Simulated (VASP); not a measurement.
# Lu (Fm-3m) in VASP: notebook

Runs on Lu. Level: PBE. Tasks: single point.

Everything below comes from runs of VASP 6.6.1. Logs are shortened: lines on timing, memory, paths and dates and some standing lists are left out, and cuts for length are marked.

### 1 The cell of the first run

It takes space group Fm-3m (No. 225, cubic). The conventional cell has a = 4.906 Å, b = 4.906 Å, c = 4.906 Å, α = 90.00°, β = 90.00°, γ = 90.00°. Within 4.6 Å of Lu (site symmetry m-3m) lie 12 Lu at 3.47 Å.

This isn't the form of Lu at room conditions, which is hcp.

### 2 Single point, PBE (29.52 Å³/atom)

The input, INCAR:

```
SYSTEM = Lu
PREC     = Accurate       ! precision mode
ENCUT    = 520            ! plane-wave cutoff, eV
EDIFF    = 1E-7           ! SCF threshold, eV
ISMEAR   = -1             ! smearing method
SIGMA    = 0.05           ! smearing width, eV
LREAL    = .False.        ! projectors in reciprocal space
LASPH    = .True.         ! aspherical terms in the spheres
NELM     = 100            ! most SCF steps
ALGO     = Normal         ! electronic algorithm
ISIF     = 2              ! what is computed and relaxed
LWAVE    = .False.        ! write WAVECAR
LCHARG   = .False.        ! write CHGCAR
GGA      = PE             ! functional
NBANDS   = 18             ! bands
```

The input, KPOINTS:

```
Automatic mesh
0
Gamma
  15 15 15
  0 0 0
```

The input, POSCAR:

```
Lu
1.0
    0.0000000000      2.4530351867      2.4530351867
    2.4530351867      0.0000000000      2.4530351867
    2.4530351867      2.4530351867      0.0000000000
Lu
1
Direct
    0.0000000000      0.0000000000      0.0000000000
```

Potentials or basis: VASP PAW PBE potentials, release 64 (Lu).

Started as:

```bash
> cat potpaw_PBE.64/Lu/POTCAR > POTCAR
> mpirun -np 1 vasp_std > vasp.out
```

OUTCAR:

```text
SYSTEM = Lu
   PREC = Accurate
   ENCUT = 520
   EDIFF = 1E-7
   ISMEAR = -1
   LREAL = .False.
   LASPH = .True.
   NELM = 100
   ISIF = 2
   GGA = PE

 ion  position               nearest neighbor table
   1  0.000  0.000  0.000-

  LATTYP: Found a face centered cubic cell.
 ALAT       =     4.9060703734

  Lattice vectors:

 A1 = (   0.0000000000,   2.4530351867,   2.4530351867)
 A2 = (   2.4530351867,   0.0000000000,   2.4530351867)
 A3 = (   2.4530351867,   2.4530351867,   0.0000000000)

Analysis of symmetry for initial positions (statically):
=====================================================================
 Subroutine PRICEL returns:
 Original cell was already a primitive cell.

 Routine SETGRP: Setting up the symmetry group for a
 face centered cubic supercell.

 Subroutine GETGRP returns: Found 48 space group operations
 (whereof 48 operations were pure point group operations)
 out of a pool of 48 trial point group operations.

The static configuration has the point symmetry O_h .

Analysis of symmetry for dynamics (positions and initial velocities):
=====================================================================
 Subroutine PRICEL returns:
 Original cell was already a primitive cell.

 Routine SETGRP: Setting up the symmetry group for a
 face centered cubic supercell.

 Subroutine GETGRP returns: Found 48 space group operations
 (whereof 48 operations were pure point group operations)
 out of a pool of 48 trial point group operations.

The dynamic configuration has the point symmetry O_h .

 Subroutine INISYM returns: Found 48 space group operations
 (whereof 48 operations are pure point group operations),
 and found     1 'primitive' translations

----------------------------------------------------------------------------------------

                                     Primitive cell

  volume of cell :      29.5217

  direct lattice vectors                    reciprocal lattice vectors
     0.000000000  2.453035187  2.453035187    -0.203829119  0.203829119  0.203829119
     2.453035187  0.000000000  2.453035187     0.203829119 -0.203829119  0.203829119
     2.453035187  2.453035187  0.000000000     0.203829119  0.203829119 -0.203829119

  length of vectors
     3.469115630  3.469115630  3.469115630     0.353042389  0.353042389  0.353042389

  position of ions in fractional coordinates (direct lattice)
     0.000000000  0.000000000  0.000000000

  ion indices of the primitive-cell ions
   primitive index   ion index
                 1           1

----------------------------------------------------------------------------------------

 KPOINTS: Automatic mesh

Automatic generation of k-mesh.
 Grid dimensions read from file:
 generate k-points for:   15   15   15

 Generating k-lattice:

  Cartesian coordinates                     Fractional coordinates (reciprocal lattice)
    -0.013588608  0.013588608  0.013588608     0.066666667  0.000000000  0.000000000
     0.013588608 -0.013588608  0.013588608     0.000000000  0.066666667  0.000000000
     0.013588608  0.013588608 -0.013588608     0.000000000  0.000000000  0.066666667

  Length of vectors
     0.023536159  0.023536159  0.023536159

  Shift w.r.t. Gamma in fractional coordinates (k-lattice)
     0.000000000  0.000000000  0.000000000

 Subroutine IBZKPT returns following result:
 ===========================================

 Found    120 irreducible k-points:

 Following reciprocal coordinates:
            Coordinates               Weight
  0.000000  0.000000  0.000000      1.000000
  0.066667  0.000000  0.000000      8.000000
  0.133333  0.000000  0.000000      8.000000
  0.200000  0.000000  0.000000      8.000000
  0.266667  0.000000  0.000000      8.000000
  0.333333  0.000000  0.000000      8.000000
[... 16 lines left out ...]
  0.133333  0.133333  0.000000      6.000000
  0.200000  0.133333  0.000000     24.000000
 [... further k-points ...]
   k-points           NKPTS =    120   k-points in BZ     NKDIM =    120   number of bands    NBANDS=     18
   number of dos      NEDOS =    301   number of ions     NIONS =      1
   total plane-waves  NPLWV =  21952
   dimension x,y,z NGX =    28 NGY =   28 NGZ =   28
   dimension x,y,z NGXF=    56 NGYF=   56 NGZF=   56
   ions per type =               1
   NGX,Y,Z   is equivalent  to a cutoff of  13.42, 13.42, 13.42 a.u.
   NGXF,Y,Z  is equivalent  to a cutoff of  26.84, 26.84, 26.84 a.u.
 SYSTEM =  Lu
   PREC   = accura    normal or accurate (medium, high low for compatibility)
   ISTART =      0    job   : 0-new  1-cont  2-samecut
   ICHARG =      2    charge: 1-file 2-atom 10-const
   ISPIN  =      1    spin polarized calculation?
   LNONCOLLINEAR =      F non collinear calculations
   LSORBIT =      F    spin-orbit coupling
   LASPH  =      T    aspherical Exc in radial PAW
   ENCUT  =  520.0 eV  38.22 Ry    6.18 a.u.   6.45  6.45  6.45*2*pi/ulx,y,z
   NELM   =    100;   NELMIN=  2; NELMDL= -5     # of ELM steps
   EDIFF  = 0.1E-06   stopping-criterion for ELM
   LREAL  =      F    real-space projection
   EDIFFG = 0.1E-05   stopping-criterion for IOM
   NSW    =      0    number of steps for IOM
   IBRION =     -1    ionic relax: 0-MD 1-quasi-New 2-CG
   NFREE  =      0    steps in history (QN), initial steepest desc. (CG)
   ISIF   =      2    stress and relaxation
   ISYM   =      2    0-nonsym 1-usesym 2-fastsym
   POTIM  = 0.5000    time-step for ionic-motion
   TEBEG  =    0.0;   TEEND  =   0.0 temperature during run
   PSTRESS=    0.0 pullay stress
   NELECT =      25.0000    total number of electrons
   NUPDOWN=      -1.0000    fix difference up-down
   EMIN   =  10.00;   EMAX   =-10.00  energy-range for DOS
   EFERMI =   0.00;   METHOD = LEGACY
   ISMEAR =    -1;   SIGMA  =   0.05  broadening in eV -4-tet -1-fermi 0-gaus
   EFERMI_NEDOS =   21; number of points for ismear=-14 and -15
   IALGO  =     38    algorithm
   IMIX   =      4    mixing-type and parameters
     AMIX     =   0.40;   BMIX     =  1.00
     AMIX_MAG =   1.60;   BMIX_MAG =  1.00
  volume/ion in A,a.u.               =      29.52       199.22
  Fermi-wavevector in a.u.,A,eV,Ry     =   1.548844  2.926891 32.639264  2.398918
  Thomas-Fermi vector in A             =   2.653736
   LORBIT       =      0    0 simple, 1 ext, 2 COOP (PROOUT), +10 PAW based schemes
   GGA     = PE    functional components
   LHFCALC =     F    Hartree Fock is set to
   AEXX    =    0.0000 exact exchange contribution
   IVDW    =     0    specifies the selected vdW correction
   LEPSILON=     F    determine dielectric tensor
   LRPA    =     F    only Hartree local field effects (RPA)
 non-spin polarized calculation
  energy-cutoff  :      520.00
  volume of cell :       29.52
 maximum number of plane-waves:       821
 NGX is ok and might be reduce to    28
   NGX = 13   NGY = 13   NGZ = 13

 number of electron      24.9999999 magnetization

 Free energy of the ion-electron system (eV)
  ---------------------------------------------------
  ext. energy  EPLUGINS =         0.00000000
  ---------------------------------------------------
  free energy    TOTEN  =        -4.48397566 eV

  energy without entropy =       -4.47054044  energy(sigma->0) =       -4.47725805

 E-fermi :   2.2225     XC(G=0): -10.5984

 val. band max:        2.1922847619   @ k =  -0.4667   0.2667   0.1333
 cond. band min:       2.2370290257   @ k =  -0.4667   0.1333   0.0000
 fundamental gap:      0.0447442638
 Fermi energy:         2.2225191882

 k-point     1 :       0.0000    0.0000    0.0000
  band No.  band energies     occupation
      1     -54.0335      2.00000
      2     -24.4655      2.00000
      3     -24.4655      2.00000
      4     -24.4655      2.00000
      5      -3.8164      2.00000
      6      -2.8305      2.00000
[... 10 lines left out ...]
     17       6.7971      0.00000
     18      12.4248      0.00000

 k-point     2 :       0.0667    0.0000    0.0000
  band No.  band energies     occupation
      1     -54.0323      2.00000
      2     -24.4869      2.00000
      3     -24.4683      2.00000
      4     -24.4683      2.00000
      5      -3.6947      2.00000
      6      -2.8280      2.00000
[... 10 lines left out ...]
     17       6.7267      0.00000
     18      12.7115      0.00000

 k-point     3 :       0.1333    0.0000    0.0000
  band No.  band energies     occupation
      1     -54.0290      2.00000
      2     -24.5467      2.00000
      3     -24.4762      2.00000
      4     -24.4762      2.00000
      5      -3.3406      2.00000
      6      -2.8215      2.00000
[... 10 lines left out ...]
     17       6.5875      0.00000
     18      13.3482      0.00000

 k-point     4 :       0.2000    0.0000    0.0000
  band No.  band energies     occupation
      1     -54.0240      2.00000
      2     -24.6336      2.00000
      3     -24.4878      2.00000
      4     -24.4878      2.00000
      5      -2.8135      2.00000
      6      -2.7984      2.00000
[... 10 lines left out ...]
     17       6.5760      0.00000
     18      12.7961      0.00000

 k-point     5 :       0.2667    0.0000    0.0000
  band No.  band energies     occupation
      1     -54.0183      2.00000
      2     -24.7315      2.00000
      3     -24.5010      2.00000
      4     -24.5010      2.00000
      5      -2.8101      2.00000
      6      -2.7794      2.00000
[... 10 lines left out ...]
     17       6.8739      0.00000
     18      11.9432      0.00000

 k-point     6 :       0.3333    0.0000    0.0000
  band No.  band energies     occupation
      1     -54.0129      2.00000
      2     -24.8234      2.00000
      3     -24.5137      2.00000
      4     -24.5137      2.00000
      5      -2.8122      2.00000
      6      -2.7719      2.00000
[... 307 lines left out ...]
 k-point    21 :      -0.1333    0.0667    0.0000
  band No.  band energies     occupation
      1     -54.0265      2.00000
      2     -24.5815      2.00000
      3     -24.4961      2.00000
      4     -24.4760      2.00000
      5      -3.0743      2.00000
      6      -2.8166      2.00000
[... 10 lines left out ...]
     17       6.8320      0.00000
     18      13.5621      0.00000

 k-point    22 :      -0.0667    0.0667    0.0000
  band No.  band energies     occupation
      1     -54.0304      2.00000
      2     -24.5166      2.00000
      3     -24.4807      2.00000
      4     -24.4694      2.00000
      5      -3.4954      2.00000
      6      -2.8242      2.00000
[... 10 lines left out ...]
     17       6.7868      0.00000
     18      13.1543      0.00000

 k-point    23 :       0.1333    0.1333    0.0000
  band No.  band energies     occupation
      1     -54.0275      2.00000
      2     -24.5446      2.00000
      3     -24.4941      2.00000
      4     -24.4941      2.00000
      5      -3.1823      2.00000
      6      -2.8177      2.00000
[... 10 lines left out ...]
     17       7.0424      0.00000
     18      13.8504      0.00000

 k-point    24 :       0.2000    0.1333    0.0000
  band No.  band energies     occupation
      1     -54.0238      2.00000
      2     -24.6012      2.00000
      3     -24.5087      2.00000
      4     -24.5048      2.00000
      5      -2.8098      2.00000
      6      -2.7959      2.00000
[... 10 lines left out ...]
     17       7.1564      0.00000
     18      14.2189      0.00000

 [... further k-points ...]

------------------------ aborting loop because EDIFF is reached ----------------------------------------

  FORCE on cell =-STRESS in cart. coord.  units (eV):
  Direction    XX          YY          ZZ          XY          YZ          ZX
  --------------------------------------------------------------------------------------
  -------------------------------------------------------------------------------------
  Total       -0.1237228     -0.1237228     -0.1237228      0.0000000      0.0000000      0.0000000
  in kB       -6.7145796     -6.7145796     -6.7145796      0.0000000      0.0000000      0.0000000
  external PRESSURE =      -6.7145796 kB  Pullay stress =       0.0000000 kB

 VOLUME and BASIS-vectors are now :
 -----------------------------------------------------------------------------
  energy-cutoff  :      520.00
  volume of cell :       29.52
      direct lattice vectors                 reciprocal lattice vectors
     0.000000000  2.453035187  2.453035187    -0.203829119  0.203829119  0.203829119
     2.453035187  0.000000000  2.453035187     0.203829119 -0.203829119  0.203829119
     2.453035187  2.453035187  0.000000000     0.203829119  0.203829119 -0.203829119

 POSITION                                       TOTAL-FORCE (eV/Angst)
 -----------------------------------------------------------------------------------
      0.00000      0.00000      0.00000         0.000000      0.000000      0.000000
 -----------------------------------------------------------------------------------
    total drift:                               -0.000000     -0.000000     -0.000000

  FREE ENERGIE OF THE ION-ELECTRON SYSTEM (eV)
  ---------------------------------------------------
  free  energy   TOTEN  =        -4.4839756611 eV

  energy  without entropy=       -4.4705404366  energy(sigma->0) =       -4.47725805
```

It took 42 s on 1 thread of AMD EPYC 9R45 (Zen 5), shared host; peak memory 0.18 GiB.

What came out:

```yaml
Free_energy: -4.4840 eV
Pressure: -0.7 GPa
Band_gap_on_the_k_mesh: zero (an odd number of electrons rules out a gap without spin polarisation)
```

Levels at points of the mesh, in eV from the Fermi level:
```tsv
k point	band 9	band 10	band 11	band 12	band 13	band 14	band 15	band 16
(0.00, 0.00, 0.00)	-5.00	-4.93	-4.93	-4.93	2.23	2.23	2.23	4.57
```

Caveat: spin-orbit coupling is left out, which moves the levels of the heavy elements.

### 3 Single point, PBE (30.10 Å³/atom)

This run uses another cell than the first one, of 30.10 Å³/atom.

The input, INCAR:

```
SYSTEM = Lu
ALGO = Normal
EDIFF = 1E-7
ENCUT = 520
GGA = PE
ISIF = 2
ISMEAR = -1
LASPH = .TRUE.
LCHARG = .FALSE.
LREAL = .FALSE.
LWAVE = .FALSE.
NBANDS = 18
NELM = 60
PREC = Accurate
SIGMA = 0.05
```

The input, KPOINTS:

```
k-points
0
G
  15 15 15
  0 0 0
```

The input, POSCAR:

```
Lu
1.0
    0.0000000000      2.4689644329      2.4689644329
    2.4689644329      0.0000000000      2.4689644329
    2.4689644329      2.4689644329      0.0000000000
Lu
1
Direct
    0.0000000000      0.0000000000      0.0000000000
```

Potentials or basis: VASP PAW PBE potentials, release 64 (Lu).

Started as:

```bash
> cat potpaw_PBE.64/Lu/POTCAR > POTCAR
> mpirun -np 1 vasp_std > vasp.out
```

Run time: 42 s. Hardware: 1 thread of AMD EPYC 9R45 (Zen 5), shared host; peak memory 0.18 GiB.

Results (log left out):

| Quantity | Value |
| --- | --- |
| Free energy | -4.4804 eV |
| Pressure | -1.4 GPa |
| Band gap on the k mesh | zero (an odd number of electrons rules out a gap without spin polarisation) |

Levels at points of the mesh, in eV from the Fermi level:
```
           k point  band 10  band 11  band 12  band 13  band 14  band 15
(0.00, 0.00, 0.00)    -4.97    -4.97    -4.97     2.21     2.21     2.21
```

Caveat: spin-orbit coupling is left out, which moves the levels of the heavy elements.

The gap in the log of VASP goes by the Fermi energy; the results here count the filled bands.